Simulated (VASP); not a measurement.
# Si2Sn3 (P-4m2) in VASP: notebook

The runs below take Si2Sn3 through single point, with PBE.

All numbers are computed with VASP 6.6.1; they aren't measurements. Logs are shortened: lines on timing, memory, paths and dates and some standing lists are left out, and cuts for length are marked.

## 1. The cell of the first run

It takes space group P-4m2 (No. 115, tetragonal). Conventional cell: a = 4.095 Å, b = 4.095 Å, c = 7.373 Å, α = 90.00°, β = 90.00°, γ = 90.00°. Si (site symmetry 2mm) has 7 Sn at 2.83 to 2.95 Å within 3.7 Å. Sn (site symmetry -4m2) has 4 Si at 2.85 Å and 4 Sn at 3.28 Å within 3.8 Å. Within 3.7 Å of Sn (site symmetry 2mm) lie 5 Si at 2.83 to 2.95 Å and 6 Sn at 3.28 to 3.67 Å.

The cell was generated, and may not be a known phase.

## 2. Single point, PBE

Input file INCAR:

```
PREC = Accurate
ENCUT = 500
EDIFF = 1E-6
ISMEAR = 0
SIGMA = 0.1
LREAL = False
LASPH = True
NELM = 120
ALGO = Normal
ISIF = 2
LWAVE = False
LCHARG = False
GGA = PE
NBANDS = 33
GGA_COMPAT = False
```

Input file KPOINTS:

```
Automatic mesh
0
Gamma
  4 4 4
```

Input file POSCAR:

```
Si2Sn3
1.0
    4.0946292667      0.0000000000      0.0000000000
    0.0000000000      4.0946292667      0.0000000000
    0.0000000000      0.0000000000      7.3734467089
Si Sn
2 3
Direct
    0.5000000000      0.0000000000      0.2690662842
    0.0000000000      0.5000000000      0.7309337158
    0.0000000000      0.0000000000      0.0000000000
    0.5000000000      0.0000000000      0.6528609658
    0.0000000000      0.5000000000      0.3471390342
```

Potentials or basis: VASP PAW PBE potentials, release 64 (Si, Sn_d).

Command:

```
> cat potpaw_PBE.64/Si/POTCAR potpaw_PBE.64/Sn_d/POTCAR > POTCAR
> mpirun -np 1 vasp_std > vasp.out
```

OUTCAR:

```text
PREC = Accurate
   ENCUT = 500
   EDIFF = 1E-6
   ISMEAR = 0
   LREAL = False
   LASPH = True
   NELM = 120
   ISIF = 2
   GGA = PE

 ion  position               nearest neighbor table
   1  0.500  0.000  0.269-   4 2.83   3 2.85   3 2.85   5 2.95   5 2.95   5 2.95   5 2.95
   2  0.000  0.500  0.731-   5 2.83   3 2.85   3 2.85   4 2.95   4 2.95   4 2.95   4 2.95
   3  0.000  0.000  0.000-   1 2.85   2 2.85   2 2.85   1 2.85   4 3.28   5 3.28   5 3.28   4 3.28

   4  0.500  0.000  0.653-   1 2.83   2 2.95   2 2.95   2 2.95   2 2.95   3 3.28   3 3.28   5 3.67
                             5 3.67   5 3.67   5 3.67
   5  0.000  0.500  0.347-   2 2.83   1 2.95   1 2.95   1 2.95   1 2.95   3 3.28   3 3.28   4 3.67
                             4 3.67   4 3.67   4 3.67

  LATTYP: Found a simple tetragonal cell.
 ALAT       =     4.0946292667
 C/A-ratio  =     1.8007605155

  Lattice vectors:

 A1 = (   4.0946292667,   0.0000000000,   0.0000000000)
 A2 = (   0.0000000000,   4.0946292667,   0.0000000000)
 A3 = (   0.0000000000,   0.0000000000,   7.3734467089)

Analysis of symmetry for initial positions (statically):
=====================================================================
 Subroutine PRICEL returns:
 Original cell was already a primitive cell.

 Routine SETGRP: Setting up the symmetry group for a
 simple tetragonal supercell.

 Subroutine GETGRP returns: Found  8 space group operations
 (whereof  8 operations were pure point group operations)
 out of a pool of 16 trial point group operations.

The static configuration has the point symmetry D_2d.

Analysis of symmetry for dynamics (positions and initial velocities):
=====================================================================
 Subroutine PRICEL returns:
 Original cell was already a primitive cell.

 Routine SETGRP: Setting up the symmetry group for a
 simple tetragonal supercell.

 Subroutine GETGRP returns: Found  8 space group operations
 (whereof  8 operations were pure point group operations)
 out of a pool of 16 trial point group operations.

The dynamic configuration has the point symmetry D_2d.

 Subroutine INISYM returns: Found  8 space group operations
 (whereof  8 operations are pure point group operations),
 and found     1 'primitive' translations

----------------------------------------------------------------------------------------

                                     Primitive cell

  volume of cell :     123.6231

  direct lattice vectors                    reciprocal lattice vectors
     4.094629267  0.000000000  0.000000000     0.244222354  0.000000000  0.000000000
     0.000000000  4.094629267  0.000000000     0.000000000  0.244222354  0.000000000
     0.000000000  0.000000000  7.373446709     0.000000000  0.000000000  0.135621784

  length of vectors
     4.094629267  4.094629267  7.373446709     0.244222354  0.244222354  0.135621784

  position of ions in fractional coordinates (direct lattice)
     0.500000000  0.000000000  0.269066284
     0.000000000  0.500000000  0.730933716
     0.000000000  0.000000000  0.000000000
     0.500000000  0.000000000  0.652860966
     0.000000000  0.500000000  0.347139034

  ion indices of the primitive-cell ions
   primitive index   ion index
                 1           1
                 2           2
                 3           3
                 4           4
                 5           5

----------------------------------------------------------------------------------------

 KPOINTS: Automatic mesh

Automatic generation of k-mesh.
 Grid dimensions read from file:
 generate k-points for:    4    4    4

 Generating k-lattice:

  Cartesian coordinates                     Fractional coordinates (reciprocal lattice)
     0.061055589  0.000000000  0.000000000     0.250000000  0.000000000  0.000000000
     0.000000000  0.061055589  0.000000000     0.000000000  0.250000000  0.000000000
     0.000000000  0.000000000  0.033905446     0.000000000  0.000000000  0.250000000

  Length of vectors
     0.061055589  0.061055589  0.033905446

  Shift w.r.t. Gamma in fractional coordinates (k-lattice)
     0.000000000  0.000000000  0.000000000

 Subroutine IBZKPT returns following result:
 ===========================================

 Found     18 irreducible k-points:

 Following reciprocal coordinates:
            Coordinates               Weight
  0.000000  0.000000  0.000000      1.000000
  0.250000  0.000000  0.000000      4.000000
  0.500000  0.000000  0.000000      2.000000
  0.250000  0.250000  0.000000      4.000000
  0.500000  0.250000  0.000000      4.000000
  0.500000  0.500000  0.000000      1.000000
[... 10 lines left out ...]
  0.500000  0.250000  0.500000      4.000000
  0.500000  0.500000  0.500000      1.000000
   k-points           NKPTS =     18   k-points in BZ     NKDIM =     18   number of bands    NBANDS=     33
   number of dos      NEDOS =    301   number of ions     NIONS =      5
   total plane-waves  NPLWV =  48600
   dimension x,y,z NGX =    30 NGY =   30 NGZ =   54
   dimension x,y,z NGXF=    60 NGYF=   60 NGZF=  108
   ions per type =               2   3
   NGX,Y,Z   is equivalent  to a cutoff of  12.18, 12.18, 12.18 a.u.
   NGXF,Y,Z  is equivalent  to a cutoff of  24.36, 24.36, 24.35 a.u.
 SYSTEM =  unknown system
   PREC   = accura    normal or accurate (medium, high low for compatibility)
   ISTART =      0    job   : 0-new  1-cont  2-samecut
   ICHARG =      2    charge: 1-file 2-atom 10-const
   ISPIN  =      1    spin polarized calculation?
   LNONCOLLINEAR =      F non collinear calculations
   LSORBIT =      F    spin-orbit coupling
   LASPH  =      T    aspherical Exc in radial PAW
   ENCUT  =  500.0 eV  36.75 Ry    6.06 a.u.   7.47  7.47 13.44*2*pi/ulx,y,z
   NELM   =    120;   NELMIN=  2; NELMDL= -5     # of ELM steps
   EDIFF  = 0.1E-05   stopping-criterion for ELM
   LREAL  =      F    real-space projection
   EDIFFG = 0.1E-04   stopping-criterion for IOM
   NSW    =      0    number of steps for IOM
   IBRION =     -1    ionic relax: 0-MD 1-quasi-New 2-CG
   NFREE  =      0    steps in history (QN), initial steepest desc. (CG)
   ISIF   =      2    stress and relaxation
   ISYM   =      2    0-nonsym 1-usesym 2-fastsym
   POTIM  = 0.5000    time-step for ionic-motion
   TEBEG  =    0.0;   TEEND  =   0.0 temperature during run
   PSTRESS=    0.0 pullay stress
   NELECT =      50.0000    total number of electrons
   NUPDOWN=      -1.0000    fix difference up-down
   EMIN   =  10.00;   EMAX   =-10.00  energy-range for DOS
   EFERMI =   0.00;   METHOD = LEGACY
   ISMEAR =     0;   SIGMA  =   0.10  broadening in eV -4-tet -1-fermi 0-gaus
   EFERMI_NEDOS =   21; number of points for ismear=-14 and -15
   IALGO  =     38    algorithm
   IMIX   =      4    mixing-type and parameters
     AMIX     =   0.40;   BMIX     =  1.00
     AMIX_MAG =   1.60;   BMIX_MAG =  1.00
  volume/ion in A,a.u.               =      24.72       166.85
  Fermi-wavevector in a.u.,A,eV,Ry     =   1.210686  2.287865 19.942890  1.465761
  Thomas-Fermi vector in A             =   2.346225
   LORBIT       =      0    0 simple, 1 ext, 2 COOP (PROOUT), +10 PAW based schemes
   GGA     = PE    functional components
   LHFCALC =     F    Hartree Fock is set to
   AEXX    =    0.0000 exact exchange contribution
   IVDW    =     0    specifies the selected vdW correction
   LEPSILON=     F    determine dielectric tensor
   LRPA    =     F    only Hartree local field effects (RPA)
 non-spin polarized calculation
 Gauss-broadening in eV      SIGMA  =   0.10
  energy-cutoff  :      500.00
  volume of cell :      123.62
 maximum number of plane-waves:      3187
 NGX is ok and might be reduce to    30
   NGX = 15   NGY = 15   NGZ = 27

 number of electron      49.9999992 magnetization

 Free energy of the ion-electron system (eV)
  ---------------------------------------------------
  ext. energy  EPLUGINS =         0.00000000
  ---------------------------------------------------
  free energy    TOTEN  =       -20.78649139 eV

  energy without entropy =      -20.77361320  energy(sigma->0) =      -20.78005230

 E-fermi :   7.1021     XC(G=0):  -9.9723

 val. band max:        7.0677881465   @ k =   0.2500   0.0000   0.0000
 cond. band min:       7.1302444015   @ k =   0.2500   0.2500   0.0000
 fundamental gap:      0.0624562550
 Fermi energy:         7.1020715556

 k-point     1 :       0.0000    0.0000    0.0000
  band No.  band energies     occupation
      1     -14.3169      2.00000
      2     -14.3169      2.00000
      3     -14.3055      2.00000
      4     -14.2952      2.00000
      5     -14.2441      2.00000
      6     -14.2244      2.00000
[... 25 lines left out ...]
     32      12.3874      0.00000
     33      13.1377      0.00000

 k-point     2 :       0.2500    0.0000    0.0000
  band No.  band energies     occupation
      1     -14.3199      2.00000
      2     -14.3169      2.00000
      3     -14.2989      2.00000
      4     -14.2826      2.00000
      5     -14.2463      2.00000
      6     -14.2210      2.00000
[... 25 lines left out ...]
     32      11.5073      0.00000
     33      11.6737      0.00000

 k-point     3 :       0.5000    0.0000    0.0000
  band No.  band energies     occupation
      1     -14.3228      2.00000
      2     -14.3092      2.00000
      3     -14.3038      2.00000
      4     -14.2658      2.00000
      5     -14.2487      2.00000
      6     -14.2246      2.00000
[... 25 lines left out ...]
     32      10.2372      0.00000
     33      10.4571      0.00000

 k-point     4 :       0.2500    0.2500    0.0000
  band No.  band energies     occupation
      1     -14.3245      2.00000
      2     -14.3121      2.00000
      3     -14.2864      2.00000
      4     -14.2805      2.00000
      5     -14.2518      2.00000
      6     -14.2249      2.00000
[... 25 lines left out ...]
     32      11.7529      0.00000
     33      12.7870      0.00000

 k-point     5 :       0.5000    0.2500    0.0000
  band No.  band energies     occupation
      1     -14.3231      2.00000
      2     -14.3077      2.00000
      3     -14.2941      2.00000
      4     -14.2644      2.00000
      5     -14.2568      2.00000
      6     -14.2300      2.00000
[... 388 lines left out ...]
 k-point    16 :       0.2500    0.2500    0.5000
  band No.  band energies     occupation
      1     -14.3208      2.00000
      2     -14.3177      2.00000
      3     -14.2861      2.00000
      4     -14.2771      2.00000
      5     -14.2521      2.00000
      6     -14.2302      2.00000
[... 25 lines left out ...]
     32      12.6000      0.00000
     33      12.8768      0.00000

 k-point    17 :       0.5000    0.2500    0.5000
  band No.  band energies     occupation
      1     -14.3168      2.00000
      2     -14.3131      2.00000
      3     -14.2973      2.00000
      4     -14.2676      2.00000
      5     -14.2558      2.00000
      6     -14.2223      2.00000
[... 25 lines left out ...]
     32      12.4248      0.00000
     33      12.8416      0.00000

 k-point    18 :       0.5000    0.5000    0.5000
  band No.  band energies     occupation
      1     -14.3140      2.00000
      2     -14.3140      2.00000
      3     -14.2961      2.00000
      4     -14.2688      2.00000
      5     -14.2574      2.00000
      6     -14.2224      2.00000
[... 25 lines left out ...]
     32      15.3373      0.00000
     33      15.5198      0.00000

------------------------ aborting loop because EDIFF is reached ----------------------------------------

  FORCE on cell =-STRESS in cart. coord.  units (eV):
  Direction    XX          YY          ZZ          XY          YZ          ZX
  --------------------------------------------------------------------------------------
  -------------------------------------------------------------------------------------
  Total        0.0271460      0.0271460      0.2536936      0.0000000      0.0000000      0.0000000
  in kB        0.3518173      0.3518173      3.2879138      0.0000000      0.0000000      0.0000000
  external PRESSURE =       1.3305161 kB  Pullay stress =       0.0000000 kB

 VOLUME and BASIS-vectors are now :
 -----------------------------------------------------------------------------
  energy-cutoff  :      500.00
  volume of cell :      123.62
      direct lattice vectors                 reciprocal lattice vectors
     4.094629267  0.000000000  0.000000000     0.244222354  0.000000000  0.000000000
     0.000000000  4.094629267  0.000000000     0.000000000  0.244222354  0.000000000
     0.000000000  0.000000000  7.373446709     0.000000000  0.000000000  0.135621784

 POSITION                                       TOTAL-FORCE (eV/Angst)
 -----------------------------------------------------------------------------------
      2.04731      0.00000      1.98395         0.000000      0.000000      0.041013
      0.00000      2.04731      5.38950         0.000000      0.000000     -0.041013
      0.00000      0.00000      0.00000        -0.000000      0.000000      0.000000
      2.04731      0.00000      4.81384         0.000000      0.000000      0.002170
      0.00000      2.04731      2.55961        -0.000000      0.000000     -0.002170
 -----------------------------------------------------------------------------------
    total drift:                                0.000000      0.000000      0.000000

  FREE ENERGIE OF THE ION-ELECTRON SYSTEM (eV)
  ---------------------------------------------------
  free  energy   TOTEN  =       -20.7864913907 eV

  energy  without entropy=      -20.7736132022  energy(sigma->0) =      -20.78005230
```

It took 72 s on 1 thread of Intel Xeon 8481C, shared host; peak memory 0.23 GiB.

Results:

```yaml
Free_energy: -20.7865 eV
Pressure: 0.1 GPa
Largest_force: 0.041 eV/Å
Band_gap_on_the_k_mesh: zero (bands 25 and 26 overlap by 3.66 eV)
```

Forces in eV/Å, atoms in the order of the input:
```
Si   0.000  0.000  0.041
Si   0.000  0.000 -0.041
Sn   0.000  0.000  0.000
Sn   0.000  0.000  0.002
Sn   0.000  0.000 -0.002
```

Levels at points of the mesh, in eV from the Fermi level:
```csv
k point,band 23,band 24,band 25,band 26,band 27,band 28
"(0.00, 0.00, 0.00)",-0.73,-0.55,-0.55,-0.08,1.53,1.83
"(0.50, 0.00, 0.00)",0.39,0.39,0.89,1.24,1.61,1.64
"(0.50, 0.50, 0.00)",-3.07,-3.06,-3.06,-2.77,1.77,3.72
"(0.00, 0.00, 0.50)",-1.69,-1.54,-1.54,1.54,2.28,2.95
"(0.50, 0.00, 0.50)",-0.94,-0.38,0.48,0.62,0.98,1.62
"(0.50, 0.50, 0.50)",-3.05,-1.03,-1.03,-0.89,0.08,0.08
```

Caveat: the k points lie up to 0.38 Å⁻¹ apart, too coarse for converged energies and pressures of a metal; spin-orbit coupling is left out, which moves the levels of the heavy elements.

## 3. Single point, PBE

Input file INCAR:

```
  PREC = Accurate
  ENCUT = 500
  EDIFF = 1E-6
  ISMEAR = 0
  SIGMA = 0.2
  LREAL = F
  LASPH = T
  NELM = 120
  ALGO = Normal
  ISIF = 2
  LWAVE = F
  LCHARG = F
  GGA = PE
  NBANDS = 33
  GGA_COMPAT = F
```

Input file KPOINTS:

```
Automatic mesh
0
Gamma
  4 4 3
```

POSCAR is that of step 2.

Potentials or basis: VASP PAW PBE potentials, release 64 (Si, Sn_d).

Command:

```
> cat potpaw_PBE.64/Si/POTCAR potpaw_PBE.64/Sn_d/POTCAR > POTCAR
> mpirun -np 1 vasp_std > vasp.out
```

Wall time 52 s (1 thread of Intel Xeon 8481C, shared host); peak memory 0.22 GiB.

The run converged. Its results:

```yaml
Free_energy: -20.7790 eV
Pressure: 0.0 GPa
Largest_force: 0.025 eV/Å
Band_gap_on_the_k_mesh: zero (bands 25 and 26 overlap by 3.66 eV)
```

Forces in eV/Å, atoms in the order of the input:
```
Si   0.000  0.000  0.020
Si   0.000  0.000 -0.020
Sn   0.000  0.000  0.000
Sn   0.000  0.000 -0.025
Sn   0.000  0.000  0.025
```

Levels at points of the mesh, in eV from the Fermi level:
```tsv
k point	band 22	band 23	band 24	band 25	band 26	band 27	band 28	band 29
(0.00, 0.00, 0.00)	-1.85	-0.83	-0.64	-0.64	-0.17	1.43	1.74	1.74
(0.50, 0.00, 0.00)	-0.81	0.30	0.30	0.80	1.15	1.52	1.55	1.90
(0.50, 0.50, 0.00)	-4.41	-3.16	-3.15	-3.15	-2.86	1.68	3.63	3.86
```

Caveat: the k points lie up to 0.38 Å⁻¹ apart, too coarse for converged energies and pressures of a metal; spin-orbit coupling is left out, which moves the levels of the heavy elements.

The gap in the log of VASP goes by the Fermi energy; the results here count the filled bands.